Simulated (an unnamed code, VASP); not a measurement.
# Two plane-wave programs on Ge

POSCAR

```
Ge
1.0
   -2.6517244106      2.6517244106      1.3554902639
    2.6517244106     -2.6517244106      1.3554902639
    2.6517244106      2.6517244106     -1.3554902639
Ge
2
Direct
    0.2500000000      0.7500000000      0.5000000000
    0.5000000000      0.5000000000      0.0000000000
```

The input INCAR.step1:

```
ALGO = Normal ; EDIFF = 1E-4
ENCUT = 520 ; GGA = PE
ISMEAR = 0 ; LASPH = T
LCHARG = F ; LREAL = F
LWAVE = T ; NBANDS = 21
NELM = 100 ; PREC = Accurate
SIGMA = 0.15
```

The input INCAR.step2:

```
ALGO = Normal ; EDIFF = 1E-6
ENCUT = 520 ; ISIF = 2
ISMEAR = 0 ; ISTART = 1
LASPH = T ; LCHARG = F
LMIXTAU = T ; LREAL = F
LWAVE = F ; METAGGA = R2SCAN
NBANDS = 21 ; NELM = 100
PREC = Accurate ; SIGMA = 0.15
```

Contents of KPOINTS:

```
k-points
0
Gamma
  20 20 20
```

Input for the unnamed code:

```yaml
crystal:
  lattice:
    - [-2.6517244106, 2.6517244106, 1.3554902639]
    - [2.6517244106, -2.6517244106, 1.3554902639]
    - [2.6517244106, 2.6517244106, -1.3554902639]
  atoms:
    - { symbol: Ge, position: [0.25, 0.75, 0.5] }
    - { symbol: Ge, position: [0.5, 0.5, 0.0] }
basis:
  ecutwfc: 500
kpoints:
  mp_grid: { grid: [20, 20, 20] }
hamiltonian:
  xc: r2scan
scf:
  occupations: { method: gaussian, width: 0.15 }
output:
  forces: true
  stress: true
  eigenvalues: true
```

Change from the starting cell: strain +0.030 along x and y, -0.030 along z, atoms carried along.

Alike in both runs: task single point; functional r2SCAN; k mesh 20 × 20 × 20; occupations gaussian, width 0.15 eV; no spin polarisation.

|  | VASP | unnamed code |
| --- | --- | --- |
| version | VASP 6.6.1 | unnamed code |
| potentials or method | VASP PAW PBE potentials, release 64 (Ge_d) | scalar-relativistic, plane waves, PAW |
| plane-wave cutoff (eV) | 520 | 500 |
| valence electrons in the cell | 28 | 28 |

```csv
,VASP,unnamed code,unnamed code less VASP
gap on the k mesh at the Fermi level (eV),none,none,-
pressure (GPa),-1.4,-1.3,+0.15
"traceless stress, the component that is largest in VASP (GPa)",4.16,4.20,+0.041
```

VASP's potentials were made for PBE, not for r2SCAN. A gap of «none» marks a metal or a gap that the smearing closes.

Run times:

- unnamed code: 54 s of wall time on 1 thread of an Arm Neoverse V1, started by `dft run input.yaml --threads 1 --pin off --max-ram 2560MiB --backend cpu --events-out ev --progress --plain --runs-dir out`.

Each time is that of a single run on a shared host, so it is rough. A run may also have computed things that aren't shown. The unnamed code was a development build.
